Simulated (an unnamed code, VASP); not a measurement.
# One calculation of TiSe2, two programs

The input INCAR:

```
SYSTEM = TiSe2
PREC = Accurate ; ENCUT = 500
EDIFF = 1E-7 ; ISMEAR = 0
SIGMA = 0.1 ; LREAL = .False.
LASPH = .True. ; NELM = 120
ALGO = Normal ; ISIF = 3
LWAVE = .False. ; LCHARG = .False.
GGA = PE ; IBRION = 2
NSW = 70 ; EDIFFG = -0.005
GGA_COMPAT = .False. ; NELMIN = 4
```

Contents of KPOINTS:

```
regular mesh
0
Gamma
  15 15 8
  0 0 0
```

File POSCAR:

```
TiSe2
1.0
    3.4807141369      0.0000000000      0.0000000000
   -1.7403570685      3.0143868659      0.0000000000
    0.0000000000      0.0000000000      5.8731574598
Ti Se
1 2
Direct
    0.0000000000      0.0000000000      0.0000000000
    0.3333333333      0.6666666667      0.2646669996
    0.6666666667      0.3333333333      0.7353330004
```

Input for the unnamed code:

```yaml
crystal:
  lattice:
    - [3.4807141366, 0.0, 0.0]
    - [-1.7403570683, 3.0143868656, 0.0]
    - [0.0, 0.0, 5.8731574533]
  atoms:
    - { symbol: Ti, position: [0.0, 0.0, 0.0] }
    - { symbol: Se, position: [0.3333333333, 0.6666666667, 0.264667] }
    - { symbol: Se, position: [0.6666666667, 0.3333333333, 0.735333] }
basis:
  ecutwfc: 420
kpoints:
  mp_grid: { grid: [15, 15, 8] }
hamiltonian:
  xc: pbe
scf:
  occupations: { method: gaussian, width: 0.1 }
output:
  forces: true
  stress: true
  eigenvalues: true
relax:
  adjacent_minimum: "off"
  f_tol: 0.005
  max_steps: 50
  cell: { stress_tol: 0.05 }
```

Alike in both runs: task relaxation of cell and atoms; functional PBE; k mesh 15 × 15 × 8; occupations gaussian, width 0.1 eV; no spin polarisation.

|  | VASP | unnamed code |
| --- | --- | --- |
| version | VASP 6.6.1 | unnamed code |
| potentials or method | VASP PAW PBE potentials, release 64 (Ti_sv, Se), cutoff 500 eV | scalar-relativistic, plane waves, PAW |
| valence electrons in the cell | 24 | 44 |

The unnamed code gave:

| Property | Result |
| --- | --- |
| gap on the k mesh at the Fermi level, each at its own relaxed structure (eV) | none |
| relaxed volume (Å³/atom) | 24.38 |
| relaxed cell length with the largest relative difference (Å) | 6.743 |

**Question.** Estimate VASP's values.

**Answer.** gap on the k mesh at the Fermi level, each at its own relaxed structure (eV): none; relaxed volume (Å³/atom): 23.75; relaxed cell length with the largest relative difference (Å): 6.566.

A gap of «none» marks a metal or a gap that the smearing closes. VASP's potentials hold 24 valence electrons a cell and the unnamed code's 44, so a difference there can come from the potentials and not from the codes.

Noted on VASP's run: the volume moved by over 15 %.

Time and hardware:

- unnamed code: 109 s of wall time on 2 threads of an Arm Neoverse V2, started by `dft run input.yaml --threads 2 --pin off --max-ram 5120MiB --backend cpu --events-out ev --progress --plain --runs-dir out`.

Each time is that of a single run on a shared host, so it is rough. The unnamed code's time covers its whole relaxation, of 13 steps. The unnamed code was a development build. These times show the scale of the cost.
